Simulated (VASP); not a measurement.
Runs of VASP 6.6.1 on CdS. The structure is that of space group F-43m (No. 216), or close to it. The cells are those of the table. 

```csv
task,cell,k mesh,smearing,gap on the mesh (eV),pressure (GPa),relaxed volume (Å³/atom)
single point,"a = 4.191 Å, angles 60.0°, 2 atoms",8 × 8 × 8,gaussian 0.02 eV,1.04,(a),-
single point,"a = 4.185 Å, angles 60.0°, 2 atoms",6 × 6 × 6,gaussian 0.1 eV,1.05,(b),-
relaxation of cell and atoms,"relaxed from a = 4.185 Å, angles 60.0°, 2 atoms",8 × 8 × 8,gaussian 0.02 eV,1.03,0.0,26.16
relaxation of cell and atoms,"relaxed from a = 3.810 Å, angles 60.0°, 2 atoms",6 × 6 × 6,gaussian 0.1 eV,1.04,0.0,(c)
single point,"a = 3.810 Å, angles 60.0°, 2 atoms",6 × 6 × 6,gaussian 0.1 eV,1.61,30.4,-
```

Alike in all rows: level PBE; potentials or basis VASP PAW PBE potentials, release 64 (Cd, S); no spin polarisation; cutoff (eV) 500.

Question: Fill in the values left out.

Answer: (a) 0.3; (b) 0.5; (c) 26.02.

Caveats: the volume moved by over 15 % at a fixed basis, so the end points are rough (at least some runs); the cell stands under pressure (at least some runs).

A k mesh can miss the band edges, and the runs leave out spin-orbit coupling on Cd.

Wall time of the runs with 2 atoms in the input: PBE single point (3 runs), 16 to 32 s each; PBE cell relaxation (2 runs), 39 to 51 s each. They ran on one MPI rank of Intel Xeon 8259CL. Launch command: `mpirun -np 1 vasp_std > vasp.out`. Each time covers all that its run computed. The hosts were shared with other jobs.
